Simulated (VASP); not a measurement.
Wanted: the native input for a VASP 6.6.1 run.

```
Task                   : single point
Functional             : PBE
Potentials or basis    : VASP PAW PBE potentials, release 64 (S)
Cutoff                 : 520 eV
k mesh                 : 16 × 16 × 16
Occupations            : fermi-dirac, width 0.03 eV
Spin                   : no spin polarisation
Dipole correction      : no
Further INCAR settings : ALGO = Normal; EDIFF = 1e-06; NBANDS = 9
```

The structure of S lies in POSCAR:

```
S
1.0
    0.0000000000      2.0245581233      1.9341397516
    2.0245581233      0.0000000000      1.9341397516
    2.0245581233      2.0245581233      0.0000000000
S
1
Direct
    0.0000000000      0.0000000000      0.0000000000
```

This cell differs from its parent crystal: z stretched by -3 % at fixed volume.

These files were run (other wordings do the same):

INCAR

```
SYSTEM = S
ALGO     = Normal         ! electronic algorithm
EDIFF    = 1E-6           ! SCF threshold, eV
ENCUT    = 520            ! plane-wave cutoff, eV
GGA      = PE             ! functional
ISIF     = 2              ! what is computed and relaxed
ISMEAR   = -1             ! smearing method
LASPH    = .TRUE.         ! aspherical terms in the spheres
LCHARG   = .TRUE.         ! write CHGCAR
LELF     = .TRUE.         ! ELF
LREAL    = .FALSE.        ! projectors in reciprocal space
LVHAR    = .TRUE.       
LWAVE    = .FALSE.        ! write WAVECAR
NBANDS   = 9              ! bands
NELM     = 100            ! most SCF steps
PREC     = Accurate       ! precision mode
SIGMA    = 0.03           ! smearing width, eV
```

KPOINTS

```
k-points
0
G
  16 16 16
  0 0 0
```

Potentials or basis: VASP PAW PBE potentials, release 64 (S).

Launch:

```console
$ cat potpaw_PBE.64/S/POTCAR > POTCAR
$ mpirun -np 1 vasp_std > vasp.out
```

Results of the run:

```
Pressure               : -0.1 GPa
Band gap on the k mesh : zero (bands 3 and 4 overlap by 5.91 eV)
```

Run time: 69 s on 1 thread of AMD EPYC 7R13 (shared host), peak memory 0.13 GiB.
